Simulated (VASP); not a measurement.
Input of a VASP 6.6.1 run:

File INCAR:

```
SYSTEM = Cr
ALGO     = Fast           ! electronic algorithm
EDIFF    = 1E-6           ! SCF threshold, eV
EDIFFG   = -0.01          ! ionic threshold
ENCUT    = 600            ! plane-wave cutoff, eV
GGA      = PS             ! functional
IBRION   = 2              ! ionic algorithm
ISIF     = 3              ! what is computed and relaxed
ISMEAR   = 0              ! smearing method
LASPH    = .True.         ! aspherical terms in the spheres
LCHARG   = .False.        ! write CHGCAR
LREAL    = .False.        ! projectors in reciprocal space
LWAVE    = .False.        ! write WAVECAR
NELM     = 100            ! most SCF steps
NSW      = 80             ! ionic steps
PREC     = Accurate       ! precision mode
SIGMA    = 0.1            ! smearing width, eV
```

Contents of KPOINTS:

```
k-points
0
Gamma
  20 20 20
  0 0 0
```

File POSCAR:

```
Cr
1.0
   -1.4077349150      1.4077349150      1.4077349150
    1.4077349150     -1.4077349150      1.4077349150
    1.4077349150      1.4077349150     -1.4077349150
Cr
1
Direct
    0.0000000000      0.0000000000      0.0000000000
```

Potentials or basis: VASP PAW PBE potentials, release 64 (Cr_pv).

Launch:

```bash
$ cat potpaw_PBE.64/Cr_pv/POTCAR > POTCAR
$ mpirun -np 1 vasp_std > vasp.out
```

Problem. What does it give for the band gap on the k mesh?

Solution. Zero (band 6 reaches 13.98 eV, above the bottom of band 7 at 10.42 eV).

Problem. Predict the space group after relaxing (to 0.05 Å).

Solution. Im-3m (No. 229).

Problem. What does it give for the relaxed volume?

Solution. 11.12 Å³/atom.

Problem. Estimate the relaxed cell.

Solution. a = 2.435 Å, b = 2.435 Å, c = 2.435 Å, α = 109.47°, β = 109.47°, γ = 109.47°.

Step by step:
```tsv
step	energy change (eV)	largest force (eV/Å)	pressure (GPa)	volume (Å³)
1	0.0000	0.0000	-0.98	11.16
2	0.0003	0.0000	1.67	11.05
3	-0.0001	0.0000	-0.16	11.12
4	-0.0001	0.0000	0.24	11.11
5	-0.0001	0.0000	-0.06	11.12
```

Caveat: the PAW data sets were made with another functional, which shifts forces and pressure a little; the run has no spin polarisation. Spin polarisation is off, so any magnetic state and its effect on volume and gap are missing.

The PBEsol cell relaxation behind this needed 31 s on one MPI rank of Intel Xeon 6975P-C (Granite Rapids). The host was shared with other jobs.
